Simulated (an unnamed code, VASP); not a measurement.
## Two plane-wave programs on HfN

```xyz
2
Lattice="0.0000 2.3268 2.3268 2.3268 0.0000 2.3268 2.3268 2.3268 0.0000" Properties=species:S:1:pos:R:3 pbc="T T T"
Hf    0.0000    0.0000    0.0000
N     2.3268    2.3268    2.3268
```

Change from the starting cell: strain +0.030 along x and y, +0.030 along z, atoms carried along.

Alike in both runs: task single point; functional PBEsol; k mesh 18 × 18 × 18; occupations gaussian, width 0.15 eV; no spin polarisation.

```csv
,VASP,unnamed code
version,VASP 6.6.1,unnamed code
potentials or method,"VASP PAW PBE potentials, release 64 (Hf_pv, N)","scalar-relativistic, plane waves, PAW"
plane-wave cutoff (eV),600,420
valence electrons in the cell,15,31
```

|  | VASP | unnamed code | unnamed code less VASP |
| --- | --- | --- | --- |
| gap on the k mesh at the Fermi level (eV) | none | none | - |
| pressure (GPa) | -24.9 | -22.9 | +2.04 |

VASP's potentials were made for PBE, not for PBEsol. A gap of «none» marks a metal or a gap that the smearing closes. VASP's potentials hold 15 valence electrons a cell and the unnamed code's 31, so a difference there can come from the potentials and not from the codes.

Spin-orbit coupling is off throughout.
